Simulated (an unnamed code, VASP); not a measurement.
**Mg5CdTe6 in VASP and in the unnamed code**

```
Mg Cd Te
1.0
     4.20917    0.00000    0.00000
     0.00000    4.20917    0.00000
     0.00000    0.00000   17.85799
Mg Cd Te
5 1 6
Direct
  0.00000 0.00000 0.83333
  0.50000 0.50000 0.66667
  0.00000 0.00000 0.50000
  0.50000 0.50000 0.33333
  0.00000 0.00000 0.16667
  0.50000 0.50000 0.00000
  0.50000 0.00000 0.58333
  0.00000 0.50000 0.41667
  0.50000 0.00000 0.25000
  0.00000 0.50000 0.08333
  0.50000 0.00000 0.91667
  0.00000 0.50000 0.75000
```

Alike in both runs: task single point; functional PBE; k mesh 4 × 4 × 1; occupations gaussian, width 0.1 eV; no spin polarisation.

|  | VASP | unnamed code |
| --- | --- | --- |
| version | VASP 6.6.1 | unnamed code |
| potentials or method | VASP PAW PBE potentials, release 64 (Mg, Cd, Te) | scalar-relativistic, plane waves, PAW |
| plane-wave cutoff (eV) | 520 | 420 |
| valence electrons in the cell | 58 | 166 |

|  | VASP | unnamed code | unnamed code less VASP |
| --- | --- | --- | --- |
| gap on the k mesh at the Fermi level (eV) | 2.15 | 2.17 | +0.019 |
| least direct gap on the mesh (eV) | 2.18 | 2.20 | +0.019 |
| pressure (GPa) | 17.4 | 17.2 | -0.16 |
| traceless stress, the component that is largest in VASP (GPa) | -0.29 | -0.29 | +0.003 |
| rms of the force components (eV/Å) | 0.228 | 0.220 | -0.0076 |

Atom by atom the forces differ by 0.008 eV/Å (rms over components). The functional is the same, so the differences come from potentials, cutoffs and numerics. VASP's potentials hold 58 valence electrons a cell and the unnamed code's 166, so a difference there can come from the potentials and not from the codes.

Spin-orbit coupling is off throughout.

Time and hardware:

|  | VASP | unnamed code |
| --- | --- | --- |
| wall time | not given | 25 s |
| run on | 1 core | 1 thread |
| processor | AMD EPYC 9R45 (Zen 5) | Intel Xeon at 2.5 GHz (Skylake/Cascade Lake) |
| launch command | `mpirun -np 1 vasp_std > vasp.out` | `dft run input.yaml --threads 1 --pin off --max-ram 2560MiB --backend cpu --events-out ev --progress --plain --runs-dir out` |

Each run was timed once on a shared host, so it is rough. A run may also have computed things that aren't shown. The unnamed code was a development build.
